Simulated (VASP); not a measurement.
# W9C8 in VASP: relaxation of the atoms with PBEsol

Aim: the relaxation of the atoms of W9C8 with PBEsol.

Everything below comes from runs of VASP 6.6.1. Logs are shortened: lines on timing, memory, paths and dates and some standing lists are left out, and cuts for length are marked.

**1. The cell of the first run**

The cell holds a slab with vacuum, 17 atoms: a = 5.800 Å, b = 5.800 Å, c = 15.256 Å, α = 90.00°, β = 90.00°, γ = 120.00°.

**2. Relaxation of the atoms, PBEsol**

INCAR reads:

```
SYSTEM = W9C8
PREC = Accurate
ENCUT = 520
EDIFF = 1E-6
ISMEAR = 0
SIGMA = 0.15
LREAL = Auto
LASPH = .TRUE.
NELM = 60
ALGO = Normal
ISIF = 2
LWAVE = .FALSE.
LCHARG = .FALSE.
GGA = PS
IBRION = 2
NSW = 80
EDIFFG = -0.03
KPAR = 4
```

KPOINTS reads:

```
regular mesh
0
G
  4 4 1
  0 0 0
```

POSCAR reads:

```
W9C8
1.0
    5.7996800000      0.0000000000      0.0000000000
   -2.8998400000      5.0226700000      0.0000000000
    0.0000000000      0.0000000000     15.2562950000
W C
9 8
Selective dynamics
Direct
    0.0000000000      0.0000000000      0.0655467000  F F F
    0.0000000000      0.0000000000      0.2515375000  T T T
    0.0000000000      0.5000000000      0.0655467000  F F F
    0.0000000000      0.5000000000      0.2515375000  T T T
    0.5000000000      0.0000000000      0.0655467000  F F F
    0.5000000000      0.0000000000      0.2515375000  T T T
    0.5000000000      0.5000000000      0.0655467000  F F F
    0.5000000000      0.5000000000      0.2515375000  T T T
    0.6407433000      0.3063207000      0.4677607000  T T T
    0.3333333000      0.1666667000      0.1585421000  T T T
    0.3333333000      0.1666667000      0.3445329000  T T T
    0.3333333000      0.6666667000      0.1585421000  T T T
    0.3333333000      0.6666667000      0.3445329000  T T T
    0.8333333000      0.1666667000      0.1585421000  T T T
    0.8333333000      0.1666667000      0.3445329000  T T T
    0.8333333000      0.6666667000      0.1585421000  T T T
    0.8333333000      0.6666667000      0.3445329000  T T T
```

Potentials or basis: VASP PAW PBE potentials, release 64 (W_sv, C).

The run is started by

```console
$ cat potpaw_PBE.64/W_sv/POTCAR potpaw_PBE.64/C/POTCAR > POTCAR
$ mpirun -np 4 vasp_std > vasp.out
```

OUTCAR:

```text
SYSTEM = W9C8
   PREC = Accurate
   ENCUT = 520
   EDIFF = 1E-6
   ISMEAR = 0
   LREAL = Auto
   LASPH = .TRUE.
   NELM = 60
   ISIF = 2
   GGA = PS
   IBRION = 2
   NSW = 80
   EDIFFG = -0.03

 ion  position               nearest neighbor table
   1  0.000  0.000  0.066-  16 2.19  10 2.19  14 2.19   2 2.84   7 2.90   3 2.90   3 2.90   7 2.90
                             5 2.90   5 2.90
   2  0.000  0.000  0.252-  16 2.19  17 2.19  10 2.19  11 2.19  14 2.19  15 2.19   1 2.84   4 2.90
                             8 2.90   4 2.90   8 2.90   6 2.90   6 2.90
   3  0.000  0.500  0.066-  14 2.19  12 2.19  16 2.19   4 2.84   5 2.90   1 2.90   1 2.90   5 2.90
                             7 2.90   7 2.90
   4  0.000  0.500  0.252-  14 2.19  15 2.19  12 2.19  13 2.19  16 2.19  17 2.19   3 2.84   2 2.90
                             6 2.90   2 2.90   6 2.90   8 2.90   8 2.90
   5  0.500  0.000  0.066-  12 2.19  14 2.19  10 2.19   6 2.84   7 2.90   3 2.90   7 2.90   3 2.90
                             1 2.90   1 2.90
   6  0.500  0.000  0.252-  12 2.19  13 2.19  14 2.19  15 2.19  10 2.19  11 2.19   5 2.84   4 2.90
                             8 2.90   8 2.90   4 2.90   2 2.90   2 2.90
   7  0.500  0.500  0.066-  10 2.19  16 2.19  12 2.19   8 2.84   1 2.90   5 2.90   5 2.90   1 2.90
                             3 2.90   3 2.90
   8  0.500  0.500  0.252-  10 2.19  11 2.19  16 2.19  17 2.19  12 2.19  13 2.19   7 2.84   6 2.90
                             2 2.90   6 2.90   2 2.90   4 2.90   4 2.90
   9  0.641  0.306  0.468-  11 2.43  15 2.52  17 2.61
  10  0.333  0.167  0.159-   7 2.19   8 2.19   1 2.19   2 2.19   5 2.19   6 2.19
  11  0.333  0.167  0.345-   8 2.19   2 2.19   6 2.19   9 2.43
  12  0.333  0.667  0.159-   5 2.19   6 2.19   3 2.19   4 2.19   7 2.19   8 2.19
  13  0.333  0.667  0.345-   6 2.19   4 2.19   8 2.19
  14  0.833  0.167  0.159-   3 2.19   4 2.19   5 2.19   6 2.19   1 2.19   2 2.19
  15  0.833  0.167  0.345-   4 2.19   6 2.19   2 2.19   9 2.52
  16  0.833  0.667  0.159-   1 2.19   2 2.19   7 2.19   8 2.19   3 2.19   4 2.19
  17  0.833  0.667  0.345-   2 2.19   8 2.19   4 2.19   9 2.61

  LATTYP: Found a hexagonal cell.
 ALAT       =     5.7996800000
 C/A-ratio  =     2.6305408229

  Lattice vectors:

 A1 = (   5.7996800000,   0.0000000000,   0.0000000000)
 A2 = (  -2.8998400000,   5.0226700000,   0.0000000000)
 A3 = (   0.0000000000,   0.0000000000,  15.2562950000)

Analysis of symmetry for initial positions (statically):
=====================================================================
 Subroutine PRICEL returns:
 Original cell was already a primitive cell.

 Routine SETGRP: Setting up the symmetry group for a
 hexagonal supercell.

 Subroutine GETGRP returns: Found  1 space group operations
 (whereof  1 operations were pure point group operations)
 out of a pool of 24 trial point group operations.

The static configuration has the point symmetry C_1 .

Analysis of symmetry for dynamics (positions and initial velocities):
=====================================================================
 Subroutine PRICEL returns:
 Original cell was already a primitive cell.

 Routine SETGRP: Setting up the symmetry group for a
 hexagonal supercell.

 Subroutine GETGRP returns: Found  1 space group operations
 (whereof  1 operations were pure point group operations)
 out of a pool of 24 trial point group operations.

The dynamic configuration has the point symmetry C_1 .

Analysis of constrained symmetry for selective dynamics:
=====================================================================
 Subroutine PRICEL returns:
 Original cell was already a primitive cell.

 Routine SETGRP: Setting up the symmetry group for a
 hexagonal supercell.

 Subroutine GETGRP returns: Found  1 space group operations
 (whereof  1 operations were pure point group operations)
 out of a pool of 24 trial point group operations.

The constrained configuration has the point symmetry C_1 .

 Subroutine INISYM returns: Found  1 space group operations
 (whereof  1 operations are pure point group operations),
 and found     1 'primitive' translations

----------------------------------------------------------------------------------------

                                     Primitive cell

  volume of cell :     444.4140

  direct lattice vectors                    reciprocal lattice vectors
[... 73 lines left out ...]
            Coordinates               Weight
  0.000000  0.000000  0.000000      1.000000
  0.250000 -0.000000  0.000000      2.000000
  0.000000  0.250000  0.000000      2.000000
 -0.250000  0.250000  0.000000      2.000000
  0.500000 -0.000000  0.000000      1.000000
  0.000000  0.500000  0.000000      1.000000
  0.500000  0.500000  0.000000      1.000000
  0.250000  0.250000  0.000000      2.000000
 -0.250000  0.500000  0.000000      2.000000
  0.500000  0.250000  0.000000      2.000000
   k-points           NKPTS =     10   k-points in BZ     NKDIM =     10   number of bands    NBANDS=     94
   number of dos      NEDOS =    301   number of ions     NIONS =     17
   total plane-waves  NPLWV = 276480
   dimension x,y,z NGX =    48 NGY =   48 NGZ =  120
   dimension x,y,z NGXF=    96 NGYF=   96 NGZF=  240
   ions per type =               9   8
   NGX,Y,Z   is equivalent  to a cutoff of  13.76, 13.76, 13.08 a.u.
   NGXF,Y,Z  is equivalent  to a cutoff of  27.52, 27.52, 26.15 a.u.
 SYSTEM =  W9C8
   PREC   = accura    normal or accurate (medium, high low for compatibility)
   ISTART =      0    job   : 0-new  1-cont  2-samecut
   ICHARG =      2    charge: 1-file 2-atom 10-const
   ISPIN  =      1    spin polarized calculation?
   LNONCOLLINEAR =      F non collinear calculations
   LSORBIT =      F    spin-orbit coupling
   LASPH  =      T    aspherical Exc in radial PAW
   ENCUT  =  520.0 eV  38.22 Ry    6.18 a.u.  10.78 10.78 28.37*2*pi/ulx,y,z
   NELM   =     60;   NELMIN=  2; NELMDL= -5     # of ELM steps
   EDIFF  = 0.1E-05   stopping-criterion for ELM
   LREAL  =      T    real-space projection
   EDIFFG = -.3E-01   stopping-criterion for IOM
   NSW    =     80    number of steps for IOM
   IBRION =      2    ionic relax: 0-MD 1-quasi-New 2-CG
   NFREE  =      1    steps in history (QN), initial steepest desc. (CG)
   ISIF   =      2    stress and relaxation
   ISYM   =      2    0-nonsym 1-usesym 2-fastsym
   POTIM  = 0.5000    time-step for ionic-motion
   TEBEG  =    0.0;   TEEND  =   0.0 temperature during run
   PSTRESS=    0.0 pullay stress
   NELECT =     158.0000    total number of electrons
   NUPDOWN=      -1.0000    fix difference up-down
   EMIN   =  10.00;   EMAX   =-10.00  energy-range for DOS
   EFERMI =   0.00;   METHOD = LEGACY
   ISMEAR =     0;   SIGMA  =   0.15  broadening in eV -4-tet -1-fermi 0-gaus
   EFERMI_NEDOS =   21; number of points for ismear=-14 and -15
   IALGO  =     38    algorithm
   IMIX   =      4    mixing-type and parameters
     AMIX     =   0.40;   BMIX     =  1.00
     AMIX_MAG =   1.60;   BMIX_MAG =  1.00
  volume/ion in A,a.u.               =      26.14       176.41
  Fermi-wavevector in a.u.,A,eV,Ry     =   1.159751  2.191611 18.300128  1.345021
  Thomas-Fermi vector in A             =   2.296340
   LORBIT       =      0    0 simple, 1 ext, 2 COOP (PROOUT), +10 PAW based schemes
   GGA     = PS    functional components
   LHFCALC =     F    Hartree Fock is set to
   AEXX    =    0.0000 exact exchange contribution
   IVDW    =     0    specifies the selected vdW correction
   LEPSILON=     F    determine dielectric tensor
   LRPA    =     F    only Hartree local field effects (RPA)
 conjugate gradient relaxation of ions
 non-spin polarized calculation
 Gauss-broadening in eV      SIGMA  =   0.15
  energy-cutoff  :      520.00
  volume of cell :      444.41
 maximum number of plane-waves:     11992
 NGX is ok and might be reduce to    48

--------------------------------------- Ionic step        1  -------------------------------------------

 number of electron     157.9999997 magnetization

 Free energy of the ion-electron system (eV)
  ---------------------------------------------------
  ext. energy  EPLUGINS =         0.00000000
  ---------------------------------------------------
  free energy    TOTEN  =      -178.92094335 eV

  energy without entropy =     -178.76401346  energy(sigma->0) =     -178.84247840

------------------------ aborting loop because EDIFF is reached ----------------------------------------

  FORCE on cell =-STRESS in cart. coord.  units (eV):
  Direction    XX          YY          ZZ          XY          YZ          ZX
  --------------------------------------------------------------------------------------
  -------------------------------------------------------------------------------------
  Total      -18.3217062    -17.6174519    -46.6385040     -0.1862375     -0.1895948     -0.0867230
  in kB      -66.0524212    -63.5134820   -168.1386048     -0.6714132     -0.6835169     -0.3126489
  external PRESSURE =     -99.2348360 kB  Pullay stress =       0.0000000 kB
[... 134 lines left out ...]
  FREE ENERGIE OF THE ION-ELECTRON SYSTEM (eV)
  ---------------------------------------------------
  free  energy   TOTEN  =      -185.8427993015 eV

  energy  without entropy=     -185.7232766552  energy(sigma->0) =     -185.78303798

[... ionic steps 4 to 21 ...]

--------------------------------------- Ionic step       22  -------------------------------------------

 number of electron     157.9999998 magnetization

------------------------ aborting loop because EDIFF is reached ----------------------------------------
[... 97 lines left out ...]
--------------------------------------- Ionic step       24  -------------------------------------------

 number of electron     157.9999999 magnetization

 Free energy of the ion-electron system (eV)
  ---------------------------------------------------
  ext. energy  EPLUGINS =         0.00000000
  ---------------------------------------------------
  free energy    TOTEN  =      -189.02509754 eV

  energy without entropy =     -188.94618190  energy(sigma->0) =     -188.98563972

 E-fermi :   2.1295     XC(G=0):  -7.0422

 val. band max:        2.0328358730   @ k =   0.2500  -0.0000   0.0000
 cond. band min:       2.1420278990   @ k =   0.5000   0.2500   0.0000
 fundamental gap:      0.1091920260
 Fermi energy:         2.1295074689

 k-point     1 :       0.0000    0.0000    0.0000
  band No.  band energies     occupation
      1     -72.1536      2.00000
      2     -71.9850      2.00000
      3     -71.7462      2.00000
      4     -71.7256      2.00000
      5     -71.6985      2.00000
      6     -71.6977      2.00000
[... 929 lines left out ...]
     90       4.3468      0.00000
     91       4.4328      0.00000
 [bands above 91 left out]

------------------------ aborting loop because EDIFF is reached ----------------------------------------

  FORCE on cell =-STRESS in cart. coord.  units (eV):
  Direction    XX          YY          ZZ          XY          YZ          ZX
  --------------------------------------------------------------------------------------
  -------------------------------------------------------------------------------------
  Total       -4.9464224     -5.0475536     -0.3750649      0.0206916      0.3570366      0.1774026
  in kB      -17.8325735    -18.1971664     -1.3521638      0.0745963      1.2871690      0.6395621
  external PRESSURE =     -12.4606346 kB  Pullay stress =       0.0000000 kB
[... 32 lines left out ...]
  FREE ENERGIE OF THE ION-ELECTRON SYSTEM (eV)
  ---------------------------------------------------
  free  energy   TOTEN  =      -189.0250975352 eV

  energy  without entropy=     -188.9461818970  energy(sigma->0) =     -188.98563972

 reached required accuracy - stopping structural energy minimisation
```

Run time: 75 min. Hardware: 4 MPI ranks of Intel Xeon Platinum 8488C (Sapphire Rapids), shared host; peak memory 0.84 GiB.

What came out:

* Free energy: -189.0251 eV
* Energy gained by relaxing: 594.4 meV/atom
* Ionic steps: 24
* Band gap on the k mesh: zero (bands 79 and 80 overlap by 0.63 eV)

The path:
| step | energy change (eV) | largest force on free atoms (eV/Å) | pressure (GPa) |
| --- | --- | --- | --- |
| 1 | 0.0000 | 10.2969 | -9.92 |
| 2 | -6.6299 | 8.9344 | -7.09 |
| 3 | -6.9219 | 6.5077 | -4.92 |
| 4 | -4.3695 | 20.6646 | 3.79 |
| 5 | -8.0940 | 4.3736 | -3.03 |
| 6 | -9.1303 | 3.9335 | -5.68 |
| 7 | -9.3710 | 2.3645 | -5.39 |
| 8 | -9.6619 | 2.2577 | -5.65 |
| 9 | -9.6620 | 2.2334 | -5.65 |
| 10 | -9.8646 | 1.2271 | -4.24 |
| 11 | -9.8926 | 1.5418 | -3.46 |
| 12 | -10.0100 | 0.9187 | -2.52 |
| 13 | -10.0104 | 0.8174 | -2.58 |
| 14 | -10.0777 | 0.4666 | -2.10 |
| 15 | -10.0801 | 0.5750 | -1.98 |
| 16 | -10.0940 | 0.6107 | -1.16 |
| 17 | -10.0989 | 0.2449 | -1.45 |
| 18 | -10.1020 | 0.1602 | -1.36 |
| 19 | -10.1021 | 0.1152 | -1.38 |
| 20 | -10.1034 | 0.0960 | -1.36 |
| 21 | -10.1035 | 0.1165 | -1.35 |
| 22 | -10.1039 | 0.0533 | -1.27 |
| 23 | -10.1039 | 0.0516 | -1.27 |
| 24 | -10.1042 | 0.0281 | -1.25 |

Final structure:
```
W C
1.0
     5.79968    0.00000    0.00000
    -2.89984    5.02267    0.00000
     0.00000    0.00000   15.25629
W C
9 8
Cartesian
  0.0000 0.0000 1.0000
  2.8970 5.0172 3.8484
  -1.4499 2.5113 1.0000
  -1.4172 2.5262 3.7986
  2.8998 0.0000 1.0000
  -0.0028 4.9754 3.7979
  1.4499 2.5113 1.0000
  1.4113 2.5265 3.7982
  2.8962 1.6668 6.0499
  1.4389 0.8290 2.3343
  1.4450 0.8291 5.1319
  -0.0014 3.3458 2.2983
  -0.0036 3.3416 4.9846
  4.3581 0.8289 2.3342
  4.3466 0.8293 5.1319
  2.8986 3.3570 2.3343
  2.8961 3.3418 5.1317
```

Caveat: there is no dipole correction, which matters where the two faces differ; the PAW data sets were made with another functional, which shifts forces and pressure a little; spin-orbit coupling is left out, which moves the levels of the heavy elements.

The gap in the log of VASP goes by the Fermi energy; the results here count the filled bands.